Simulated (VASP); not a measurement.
Set up this calculation in VASP 6.6.1, as the native input.

| Property | Result |
| --- | --- |
| Task | single point |
| Functional | PBE |
| Potentials or basis | VASP PAW PBE potentials, release 64 (W_sv, C) |
| Cutoff | 520 eV |
| k mesh | 2 × 2 × 1 |
| Occupations | fermi-dirac, width 0.1 eV |
| Spin | no spin polarisation |
| Dipole correction | no |
| Further INCAR settings | LREAL = Auto; ALGO = Normal; EDIFF = 1e-07; NBANDS = 86 |

The structure of WC lies in POSCAR:

```
WC
1.0
    5.7763200000      0.0000000000      0.0000000000
   -2.8881600000      5.0024400000      0.0000000000
    0.0000000000      0.0000000000     16.2384600000
W C
8 8
Direct
    0.0000000000      0.0000000000      0.0615821944
   -0.0170968474     -0.0212096497      0.2418148026
   -0.0000054614      0.4999960020      0.0615821944
   -0.0097509736      0.4905805967      0.2462671953
    0.5000069248      0.0000000000      0.0615821944
    0.4947107288      0.0016991708      0.2428801746
    0.5000014634      0.4999960020      0.0615821944
    0.4802269497      0.4852032208      0.2386617943
    0.3271071824      0.1578429726      0.1416698381
    0.3097568584      0.1552042603      0.3075353205
    0.3230071681      0.6517619402      0.1399209038
    0.3271606410      0.6587185453      0.3059588163
    0.8221231350      0.1674582804      0.1400687011
    0.8333598021      0.1633402899      0.3156456955
    0.8461392662      0.6722519411      0.1397053661
    0.8182955504      0.6508423889      0.3118768652
```

The input as run:

INCAR

```
SYSTEM = WC
PREC = Accurate
ENCUT = 520
EDIFF = 1E-7
ISMEAR = -1
SIGMA = 0.1
LREAL = Auto
LASPH = .True.
NELM = 100
ALGO = Normal
ISIF = 2
LWAVE = .False.
LCHARG = .False.
GGA = PE
NBANDS = 86
```

KPOINTS

```
Automatic mesh
0
Gamma
  2 2 1
  0 0 0
```

Potentials or basis: VASP PAW PBE potentials, release 64 (W_sv, C).

The run is started by

```console
$ cat potpaw_PBE.64/W_sv/POTCAR potpaw_PBE.64/C/POTCAR > POTCAR
$ mpirun -np 1 vasp_std > vasp.out
```

Results of the run:

```
Largest force          : 2.553 eV/Å
Band gap on the k mesh : zero (bands 72 and 73 overlap by 0.52 eV)
```

Caveat: the k points lie up to 0.63 Å⁻¹ apart, too coarse for converged energies and pressures of a metal; the atoms stand as in a frame of molecular dynamics; there is no dipole correction, which matters where the two faces differ; spin-orbit coupling is left out, which moves the levels of the heavy elements.

Wall time 5.9 min on 1 thread of AMD EPYC 9R45 96-Core Processor (Zen 5), with other jobs on the host, peak memory 0.59 GiB.
